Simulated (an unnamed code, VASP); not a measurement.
## LiH3: VASP beside the unnamed code

The input INCAR:

```
  ALGO = Normal
  EDIFF = 1E-6
  EDIFFG = -0.04
  ENCUT = 600
  GGA = PE
  IBRION = 2
  ISIF = 3
  ISMEAR = 0
  LASPH = True
  LCHARG = False
  LREAL = False
  LWAVE = False
  NELM = 80
  NSW = 90
  PREC = Accurate
  SIGMA = 0.1
```

Contents of KPOINTS:

```
k-points
0
Gamma
  6 6 6
```

The input POSCAR:

```
LiH3
1.0
    0.0000000000      2.7163164400      2.7163164400
    2.7163164400      0.0000000000      2.7163164400
    2.7163164400      2.7163164400      0.0000000000
Li H
1 3
Direct
    0.0000000000      0.0000000000      0.0000000000
    0.2500000000      0.2500000000      0.2500000000
    0.7500000000      0.7500000000      0.7500000000
    0.5000000000      0.5000000000      0.5000000000
```

Input for the unnamed code:

```yaml
crystal:
  lattice:
    - [0.0, 2.71631644, 2.71631644]
    - [2.71631644, 0.0, 2.71631644]
    - [2.71631644, 2.71631644, 0.0]
  atoms:
    - { symbol: Li, position: [0.0, 0.0, 0.0] }
    - { symbol: H, position: [0.25, 0.25, 0.25] }
    - { symbol: H, position: [0.75, 0.75, 0.75] }
    - { symbol: H, position: [0.5, 0.5, 0.5] }
basis:
  ecutwfc: 420
kpoints:
  mp_grid: { grid: [6, 6, 6] }
hamiltonian:
  xc: pbe
scf:
  occupations: { method: gaussian, width: 0.1 }
  lower_state_search: "off"
output:
  forces: true
  stress: true
  eigenvalues: true
relax:
  adjacent_minimum: "off"
  f_tol: 0.04
  max_steps: 70
  cell: { stress_tol: 0.4 }
```

Change from the starting cell: species swapped into the Li3Hg type (Fm-3m, No. 225).

Alike in both runs: task relaxation of cell and atoms; functional PBE; k mesh 6 × 6 × 6; occupations gaussian, width 0.1 eV; no spin polarisation.

|  | VASP | unnamed code |
| --- | --- | --- |
| version | VASP 6.6.1 | unnamed code |
| potentials or method | VASP PAW PBE potentials, release 64 (Li_sv, H), cutoff 600 eV | scalar-relativistic, plane waves, PAW |
| valence electrons in the cell | 6 | 6 |

```csv
,VASP,unnamed code,unnamed code less VASP
"gap on the k mesh at the Fermi level, each at its own relaxed structure (eV)",none,none,-
relaxed volume (Å³/atom),5.11,5.19,+0.082
relaxed cell length with the largest relative difference (Å),3.068,3.084,+0.0164
```

A gap of «none» marks a metal or a gap that the smearing closes.

Noted on VASP's run: the cutoff is short for stress, so the pressure is rough; the volume moved by over 15 %.

Time and hardware:

|  | VASP | unnamed code |
| --- | --- | --- |
| wall time | not given | 2.6 s |
| run on | 1 core | 1 thread |
| processor | Intel Xeon Platinum 8259CL (Skylake/Cascade Lake) | Intel Xeon 6975P-C (Granite Rapids) |
| launch command | `mpirun -np 1 vasp_std > vasp.out` | `dft run input.yaml --threads 1 --pin off --max-ram 2560MiB --backend cpu --events-out ev --progress --plain --runs-dir out` |

Each time is that of a single run on a host shared with other jobs, which can slow it. The unnamed code's time covers its whole relaxation, of 6 steps. The unnamed code was a development build.
